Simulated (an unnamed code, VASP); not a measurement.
**One calculation of Ta3GaC3, two programs**

INCAR

```
PREC = Accurate ; ENCUT = 600
EDIFF = 1E-7 ; ISMEAR = 0
SIGMA = 0.1 ; LREAL = False
LASPH = True ; NELM = 80
ALGO = Normal ; ISIF = 3
LWAVE = False ; LCHARG = False
GGA = PE ; IBRION = 2
NSW = 90 ; EDIFFG = -0.04
```

File KPOINTS:

```
Automatic mesh
0
Gamma
  4 4 4
```

POSCAR

```
Ta3GaC3
1.0
    4.9855749500      0.0000000000      0.0000000000
    0.0000000000      4.9855749500      0.0000000000
    0.0000000000      0.0000000000      4.9855749500
Ta Ga C
3 1 3
Direct
    0.0000000000      0.5000000000      0.5000000000
    0.5000000000      0.0000000000      0.5000000000
    0.5000000000      0.5000000000      0.0000000000
    0.0000000000      0.0000000000      0.0000000000
    0.5000000000      0.0000000000      0.0000000000
    0.0000000000      0.5000000000      0.0000000000
    0.0000000000      0.0000000000      0.5000000000
```

Input for the unnamed code:

```yaml
crystal:
  lattice:
    - [4.98557495, 0.0, 0.0]
    - [0.0, 4.98557495, 0.0]
    - [0.0, 0.0, 4.98557495]
  atoms:
    - { symbol: Ta, position: [0.0, 0.5, 0.5] }
    - { symbol: Ta, position: [0.5, 0.0, 0.5] }
    - { symbol: Ta, position: [0.5, 0.5, 0.0] }
    - { symbol: Ga, position: [0.0, 0.0, 0.0] }
    - { symbol: C, position: [0.5, 0.0, 0.0] }
    - { symbol: C, position: [0.0, 0.5, 0.0] }
    - { symbol: C, position: [0.0, 0.0, 0.5] }
basis:
  ecutwfc: 420
kpoints:
  mp_grid: { grid: [4, 4, 4] }
hamiltonian:
  xc: pbe
scf:
  occupations: { method: gaussian, width: 0.1 }
  lower_state_search: "off"
output:
  forces: true
  stress: true
  eigenvalues: true
relax:
  adjacent_minimum: "off"
  f_tol: 0.04
  max_steps: 70
  cell: { stress_tol: 0.4 }
```

Alike in both runs: task relaxation of cell and atoms; functional PBE; k mesh 4 × 4 × 4; occupations gaussian, width 0.1 eV; no spin polarisation.

|  | VASP | unnamed code |
| --- | --- | --- |
| version | VASP 6.6.1 | unnamed code |
| potentials or method | VASP PAW PBE potentials, release 64 (Ta_pv, Ga_d, C), cutoff 600 eV | scalar-relativistic, plane waves, PAW |
| valence electrons in the cell | 58 | 64 |

|  | VASP | unnamed code | unnamed code less VASP |
| --- | --- | --- | --- |
| gap on the k mesh at the Fermi level, each at its own relaxed structure (eV) | none | none | - |
| relaxed volume (Å³/atom) | 12.48 | 12.46 | -0.012 |
| relaxed cell length with the largest relative difference (Å) | 4.437 | 4.435 | -0.0014 |

A gap of «none» marks a metal or a gap that the smearing closes. VASP's potentials hold 58 valence electrons a cell and the unnamed code's 64, so a difference there can come from the potentials and not from the codes.

Spin-orbit coupling is off throughout. Noted on VASP's run: the volume moved by over 15 %.

Run times:

- unnamed code: 17 s of wall time on 1 thread of an Intel Xeon Platinum 8488C (Sapphire Rapids), started by `dft run input.yaml --threads 1 --pin off --max-ram 2048MiB --backend cpu --events-out ev --progress --plain --runs-dir out`.

Each time is that of a single run on a shared host, so it is rough. The unnamed code's time covers its whole relaxation, of 6 steps. The unnamed code was a development build.
